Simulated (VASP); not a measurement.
# Al13In3N16 (P3m1) in VASP: single point with LDA

Aim: the single point of Al13In3N16 with LDA.

Program: VASP 6.6.1. These are calculated values, not measurements. Logs are shortened: lines on timing, memory, paths and dates and some standing lists are left out, and cuts for length are marked.

## Step 1: The cell of the first run

The structure is trigonal, space group P3m1 (No. 156). Conventional cell: a = 6.319 Å, b = 6.319 Å, c = 10.199 Å, α = 90.00°, β = 90.00°, γ = 120.00°. Within 2.5 Å of Al (site symmetry 3m) lie 4 N at 1.92 to 1.94 Å. Al (site symmetry m) has 4 N at 1.86 to 1.91 Å within 2.5 Å. Al (site symmetry m) has 4 N at 1.87 to 1.92 Å within 2.5 Å. Al (site symmetry m) has 4 N at 1.86 to 1.94 Å within 2.5 Å. Within 2.5 Å of Al (site symmetry m) lie 4 N at 1.87 to 1.90 Å. In (site symmetry 3m) has 4 N at 2.08 to 2.13 Å within 2.8 Å. In (site symmetry 3m) has 4 N at 2.08 to 2.14 Å within 2.8 Å. In (site symmetry 3m) has 4 N at 2.09 to 2.13 Å within 2.8 Å.

## Step 2: Single point, LDA

Contents of INCAR:

```
SYSTEM = Al13In3N16
PREC = Accurate ; ENCUT = 520
EDIFF = 1E-6 ; ISMEAR = 0
SIGMA = 0.01 ; LREAL = Auto
LASPH = .TRUE. ; NELM = 60
ALGO = Normal ; ISIF = 2
LWAVE = .FALSE. ; LCHARG = .FALSE.
NBANDS = 101
```

Contents of KPOINTS:

```
regular mesh
0
G
  3 3 2
  0 0 0
```

Contents of POSCAR:

```
Al13In3N16
1.0
    6.3193174248      0.0000000000      0.0000000000
   -3.1596587124      5.4726894244      0.0000000000
    0.0000000000      0.0000000000     10.1991173219
Al In N
13 3 16
Direct
    0.1666666667      0.3333333333     -0.0013168117
    0.1719373729      0.8359686864      0.0016618183
    0.1763685568      0.8381842784      0.5008732828
    0.6640313136      0.3280626271      0.0016618183
    0.6618157216      0.3236314432      0.5008732828
    0.6640313136      0.8359686864      0.0016618183
    0.6618157216      0.8381842784      0.5008732828
    0.3354252792      0.1645747208      0.2459124837
    0.3356384042      0.1643615958      0.7551322294
    0.3354252792      0.6708505583      0.2459124837
    0.3356384042      0.6712768085      0.7551322294
    0.8291494417      0.1645747208      0.2459124837
    0.8287231915      0.1643615958      0.7551322294
    0.1666666667      0.3333333333      0.5022928371
    0.8333333333      0.6666666667      0.2529766930
    0.8333333333      0.6666666667      0.7499500867
    0.1666666667      0.3333333333      0.1893788963
    0.1666666667      0.3333333333      0.7107448688
    0.1911629063      0.8455814531      0.1839274703
    0.1954329692      0.8477164846      0.6862596716
    0.6544185469      0.3088370937      0.1839274703
    0.6522835154      0.3045670308      0.6862596716
    0.6544185469      0.8455814531      0.1839274703
    0.6522835154      0.8477164846      0.6862596716
    0.3451529134      0.1548470866      0.4310972916
    0.3339016091      0.1660983909      0.9410291852
    0.3451529134      0.6903058268      0.4310972916
    0.3339016091      0.6678032182      0.9410291852
    0.8096941732      0.1548470866      0.4310972916
    0.8321967818      0.1660983909      0.9410291852
    0.8333333333      0.6666666667      0.4630351636
    0.8333333333      0.6666666667      0.9592579676
```

Potentials or basis: VASP PAW LDA potentials, release 64 (Al, In_d, N).

Launch:

```console
> cat potpaw_LDA.64/Al/POTCAR potpaw_LDA.64/In_d/POTCAR potpaw_LDA.64/N/POTCAR > POTCAR
> mpirun -np 1 vasp_std > vasp.out
```

OUTCAR:

```text
SYSTEM = Al13In3N16
   PREC = Accurate
   ENCUT = 520
   EDIFF = 1E-6
   ISMEAR = 0
   LREAL = Auto
   LASPH = .TRUE.
   NELM = 60
   ISIF = 2

 ion  position               nearest neighbor table
   1  0.167  0.333  0.999-  26 1.92  28 1.92  30 1.92  17 1.94   9 3.10  11 3.10  13 3.10  10 3.13
                             8 3.13  12 3.13   6 3.16   2 3.16   2 3.16   6 3.16   4 3.16   4 3.16
   2  0.172  0.836  0.002-  19 1.86  32 1.90  28 1.91  26 1.91   8 3.07  10 3.07  11 3.09   9 3.09
                             4 3.11   6 3.11   1 3.16   1 3.16  15 3.16  16 3.17   4 3.21   6 3.21
   3  0.176  0.838  0.501-  25 1.87  27 1.87  20 1.89  31 1.92   5 3.07   7 3.07  11 3.15   9 3.15
                            15 3.15   8 3.15  10 3.15  16 3.16  14 3.16  14 3.16   5 3.25   7 3.25
   4  0.664  0.328  0.002-  21 1.86  32 1.90  30 1.91  26 1.91   8 3.07  12 3.07  13 3.09   9 3.09
                             2 3.11   6 3.11   1 3.16   1 3.16  15 3.16  16 3.17   6 3.21   2 3.21
   5  0.662  0.324  0.501-  25 1.87  29 1.87  22 1.89  31 1.92   3 3.07   7 3.07  13 3.15   9 3.15
                            15 3.15   8 3.15  12 3.15  16 3.16  14 3.16  14 3.16   7 3.25   3 3.25
   6  0.664  0.836  0.002-  23 1.86  32 1.90  30 1.91  28 1.91  12 3.07  10 3.07  13 3.09  11 3.09
                             4 3.11   2 3.11   1 3.16   1 3.16  15 3.16  16 3.17   4 3.21   2 3.21
   7  0.662  0.838  0.501-  29 1.87  27 1.87  24 1.89  31 1.92   5 3.07   3 3.07  13 3.15  11 3.15
                            15 3.15  12 3.15  10 3.15  16 3.16  14 3.16  14 3.16   5 3.25   3 3.25
   8  0.335  0.165  0.246-  19 1.86  21 1.86  25 1.89  17 1.94   2 3.07   4 3.07  10 3.12  12 3.12
                             1 3.13   3 3.15   5 3.15  15 3.16  15 3.16  10 3.20  12 3.20  14 3.20
   9  0.336  0.164  0.755-  20 1.87  22 1.87  26 1.90  18 1.90   2 3.09   4 3.09   1 3.10  11 3.12
[... 17 lines left out ...]
  19  0.191  0.846  0.184-   8 1.86  10 1.86   2 1.86  15 2.08
  20  0.195  0.848  0.686-  11 1.87   9 1.87   3 1.89  16 2.09
  21  0.654  0.309  0.184-   8 1.86  12 1.86   4 1.86  15 2.08
  22  0.652  0.305  0.686-  13 1.87   9 1.87   5 1.89  16 2.09
[... 8 lines left out ...]
  31  0.833  0.667  0.463-   7 1.92   5 1.92   3 1.92  15 2.14
  32  0.833  0.667  0.959-   6 1.90   4 1.90   2 1.90  16 2.13

  LATTYP: Found a hexagonal cell.
 ALAT       =     6.3193174248
 C/A-ratio  =     1.6139586978

  Lattice vectors:

 A1 = (   6.3193174248,   0.0000000000,   0.0000000000)
 A2 = (  -3.1596587124,   5.4726894244,   0.0000000000)
 A3 = (   0.0000000000,   0.0000000000,  10.1991173219)

Analysis of symmetry for initial positions (statically):
=====================================================================
 Subroutine PRICEL returns:
 Original cell was already a primitive cell.

 Routine SETGRP: Setting up the symmetry group for a
 hexagonal supercell.

 Subroutine GETGRP returns: Found  6 space group operations
 (whereof  2 operations were pure point group operations)
 out of a pool of 24 trial point group operations.

The static configuration has the point symmetry C_1h.
 The point group associated with its full space group is C_3v.

Analysis of symmetry for dynamics (positions and initial velocities):
=====================================================================
 Subroutine PRICEL returns:
 Original cell was already a primitive cell.

 Routine SETGRP: Setting up the symmetry group for a
 hexagonal supercell.

 Subroutine GETGRP returns: Found  6 space group operations
 (whereof  2 operations were pure point group operations)
 out of a pool of 24 trial point group operations.

The dynamic configuration has the point symmetry C_1h.
 The point group associated with its full space group is C_3v.

 Subroutine INISYM returns: Found  6 space group operations
 (whereof  2 operations are pure point group operations),
 and found     1 'primitive' translations

----------------------------------------------------------------------------------------

                                     Primitive cell

  volume of cell :     352.7228

  direct lattice vectors                    reciprocal lattice vectors
     6.319317425  0.000000000  0.000000000     0.158244939  0.091362758  0.000000000
    -3.159658712  5.472689424  0.000000000     0.000000000  0.182725516  0.000000000
     0.000000000  0.000000000 10.199117322     0.000000000  0.000000000  0.098047700

  length of vectors
     6.319317425  6.319317425 10.199117322     0.182725516  0.182725516  0.098047700

  position of ions in fractional coordinates (direct lattice)
     0.166666667  0.333333333  0.998683188
     0.171937373  0.835968686  0.001661818
     0.176368557  0.838184278  0.500873283
     0.664031314  0.328062627  0.001661818
     0.661815722  0.323631443  0.500873283
     0.664031314  0.835968686  0.001661818
[... 24 lines left out ...]
     0.833333333  0.666666667  0.463035164
     0.833333333  0.666666667  0.959257968

  ion indices of the primitive-cell ions
   primitive index   ion index
                 1           1
                 2           2
                 3           3
                 4           4
                 5           5
                 6           6
[... 24 lines left out ...]
                31          31
                32          32

----------------------------------------------------------------------------------------

 KPOINTS: regular mesh

Automatic generation of k-mesh.
 Grid dimensions read from file:
 generate k-points for:    3    3    2

 Generating k-lattice:

  Cartesian coordinates                     Fractional coordinates (reciprocal lattice)
     0.052748313  0.030454253  0.000000000     0.333333333  0.000000000  0.000000000
     0.000000000  0.060908505  0.000000000     0.000000000  0.333333333  0.000000000
     0.000000000  0.000000000  0.049023850     0.000000000  0.000000000  0.500000000

  Length of vectors
     0.060908505  0.060908505  0.049023850

  Shift w.r.t. Gamma in fractional coordinates (k-lattice)
     0.000000000  0.000000000  0.000000000

 Subroutine IBZKPT returns following result:
 ===========================================

 Found      6 irreducible k-points:

 Following reciprocal coordinates:
            Coordinates               Weight
  0.000000  0.000000  0.000000      1.000000
  0.333333  0.000000  0.000000      6.000000
  0.333333  0.333333  0.000000      2.000000
  0.000000  0.000000  0.500000      1.000000
  0.333333  0.000000  0.500000      6.000000
  0.333333  0.333333  0.500000      2.000000
   k-points           NKPTS =      6   k-points in BZ     NKDIM =      6   number of bands    NBANDS=    101
   number of dos      NEDOS =    301   number of ions     NIONS =     32
   total plane-waves  NPLWV = 184320
   dimension x,y,z NGX =    48 NGY =   48 NGZ =   80
   dimension x,y,z NGXF=    96 NGYF=   96 NGZF=  160
   ions per type =              13   3  16
   NGX,Y,Z   is equivalent  to a cutoff of  12.63, 12.63, 13.04 a.u.
   NGXF,Y,Z  is equivalent  to a cutoff of  25.26, 25.26, 26.08 a.u.
 SYSTEM =  Al13In3N16
   PREC   = accura    normal or accurate (medium, high low for compatibility)
   ISTART =      0    job   : 0-new  1-cont  2-samecut
   ICHARG =      2    charge: 1-file 2-atom 10-const
   ISPIN  =      1    spin polarized calculation?
   LNONCOLLINEAR =      F non collinear calculations
   LSORBIT =      F    spin-orbit coupling
   LASPH  =      T    aspherical Exc in radial PAW
   ENCUT  =  520.0 eV  38.22 Ry    6.18 a.u.  11.75 11.75 18.96*2*pi/ulx,y,z
   NELM   =     60;   NELMIN=  2; NELMDL= -5     # of ELM steps
   EDIFF  = 0.1E-05   stopping-criterion for ELM
   LREAL  =      T    real-space projection
   EDIFFG = 0.1E-04   stopping-criterion for IOM
   NSW    =      0    number of steps for IOM
   IBRION =     -1    ionic relax: 0-MD 1-quasi-New 2-CG
   NFREE  =      0    steps in history (QN), initial steepest desc. (CG)
   ISIF   =      2    stress and relaxation
   ISYM   =      2    0-nonsym 1-usesym 2-fastsym
   POTIM  = 0.5000    time-step for ionic-motion
   TEBEG  =    0.0;   TEEND  =   0.0 temperature during run
   PSTRESS=    0.0 pullay stress
   NELECT =     158.0000    total number of electrons
   NUPDOWN=      -1.0000    fix difference up-down
   EMIN   =  10.00;   EMAX   =-10.00  energy-range for DOS
   EFERMI =   0.00;   METHOD = LEGACY
   ISMEAR =     0;   SIGMA  =   0.01  broadening in eV -4-tet -1-fermi 0-gaus
   EFERMI_NEDOS =   21; number of points for ismear=-14 and -15
   IALGO  =     38    algorithm
   IMIX   =      4    mixing-type and parameters
     AMIX     =   0.40;   BMIX     =  1.00
     AMIX_MAG =   1.60;   BMIX_MAG =  1.00
  volume/ion in A,a.u.               =      11.02        74.38
  Fermi-wavevector in a.u.,A,eV,Ry     =   1.252610  2.367090 21.347987  1.569033
  Thomas-Fermi vector in A             =   2.386503
   LORBIT       =      0    0 simple, 1 ext, 2 COOP (PROOUT), +10 PAW based schemes
   GGA     = CA    functional components
   LHFCALC =     F    Hartree Fock is set to
   AEXX    =    0.0000 exact exchange contribution
   IVDW    =     0    specifies the selected vdW correction
   LEPSILON=     F    determine dielectric tensor
   LRPA    =     F    only Hartree local field effects (RPA)
 non-spin polarized calculation
 Gauss-broadening in eV      SIGMA  =   0.01
  energy-cutoff  :      520.00
  volume of cell :      352.72
 maximum number of plane-waves:      9546
 NGX is ok and might be reduce to    48

 number of electron     158.0000000 magnetization

 Free energy of the ion-electron system (eV)
  ---------------------------------------------------
  ext. energy  EPLUGINS =         0.00000000
  ---------------------------------------------------
  free energy    TOTEN  =      -249.40384471 eV

  energy without entropy =     -249.40384471  energy(sigma->0) =     -249.40384471

 E-fermi :   6.3563     XC(G=0): -11.3842

 val. band max:        6.2734304960   @ k =   0.0000   0.0000   0.0000
 cond. band min:       9.3566120655   @ k =   0.0000   0.0000   0.0000
 fundamental gap:      3.0831815695
 Fermi energy:         6.3563319968

 k-point     1 :       0.0000    0.0000    0.0000
  band No.  band energies     occupation
      1      -8.7543      2.00000
      2      -8.1212      2.00000
      3      -8.0159      2.00000
      4      -7.6863      2.00000
      5      -7.6863      2.00000
      6      -7.5859      2.00000
[... 553 lines left out ...]
     90      13.0672      0.00000
     91      13.1852      0.00000
 [bands above 91 left out]

------------------------ aborting loop because EDIFF is reached ----------------------------------------

  FORCE on cell =-STRESS in cart. coord.  units (eV):
  Direction    XX          YY          ZZ          XY          YZ          ZX
  --------------------------------------------------------------------------------------
  -------------------------------------------------------------------------------------
  Total        1.2120958      1.2120958      1.2575679      0.0000000      0.0000000      0.0000000
  in kB        5.5057180      5.5057180      5.7122667      0.0000000      0.0000000      0.0000000
  external PRESSURE =       5.5745675 kB  Pullay stress =       0.0000000 kB

 VOLUME and BASIS-vectors are now :
 -----------------------------------------------------------------------------
  energy-cutoff  :      520.00
  volume of cell :      352.72
      direct lattice vectors                 reciprocal lattice vectors
     6.319317425  0.000000000  0.000000000     0.158244939  0.091362758  0.000000000
    -3.159658712  5.472689424  0.000000000     0.000000000  0.182725516  0.000000000
     0.000000000  0.000000000 10.199117322     0.000000000  0.000000000  0.098047700

 POSITION                                       TOTAL-FORCE (eV/Angst)
 -----------------------------------------------------------------------------------
      0.00000      1.82423     10.18569        -0.000000     -0.000000      0.006014
     -1.55485      4.57500      0.01695         0.003755      0.002168     -0.006477
     -1.53385      4.58712      5.10847        -0.000572     -0.000330     -0.001318
      3.15966      1.79538      0.01695        -0.000000     -0.004335     -0.006477
      3.15966      1.77113      5.10847        -0.000000      0.000660     -0.001318
      1.55485      4.57500      0.01695        -0.003755      0.002168     -0.006477
[... 24 lines left out ...]
      3.15966      3.64846      4.72255        -0.000000     -0.000000      0.011444
      3.15966      3.64846      9.78358        -0.000000     -0.000000      0.002030
 -----------------------------------------------------------------------------------
    total drift:                               -0.000001      0.000002     -0.015400

  FREE ENERGIE OF THE ION-ELECTRON SYSTEM (eV)
  ---------------------------------------------------
  free  energy   TOTEN  =      -249.4038447145 eV

  energy  without entropy=     -249.4038447145  energy(sigma->0) =     -249.40384471
```

Wall time 6.7 min (1 thread of Intel Xeon (Emerald Rapids), shared host); peak memory 0.41 GiB.

What came out:

- Free energy: -249.4038 eV
- Pressure: 0.6 GPa
- Largest force: 0.015 eV/Å
- Band gap on the k mesh: 3.08 eV

Forces in eV/Å, atoms in the order of the input:
```
Al   0.000  0.000  0.006
Al   0.004  0.002 -0.006
Al  -0.001  0.000 -0.001
Al   0.000 -0.004 -0.006
Al   0.000  0.001 -0.001
Al  -0.004  0.002 -0.006
Al   0.001  0.000 -0.001
Al  -0.013  0.007 -0.002
Al  -0.003  0.002  0.006
Al   0.000 -0.015 -0.002
Al   0.000 -0.004  0.006
Al   0.013  0.007 -0.002
Al   0.003  0.002  0.006
In   0.000  0.000 -0.006
In   0.000  0.000 -0.002
In   0.000  0.000 -0.008
N    0.000  0.000  0.006
N    0.000  0.000  0.004
N   -0.006 -0.003  0.006
N   -0.003 -0.002 -0.005
N    0.000  0.007  0.006
N    0.000  0.003 -0.005
N    0.006 -0.003  0.006
N    0.003 -0.002 -0.005
N   -0.003  0.002 -0.002
N   -0.002  0.001  0.001
N    0.000 -0.004 -0.002
N    0.000 -0.002  0.001
N    0.003  0.002 -0.002
N    0.002  0.001  0.001
N    0.000  0.000  0.011
N    0.000  0.000  0.002
```

Caveat: spin-orbit coupling is left out, which moves the levels of the heavy elements.
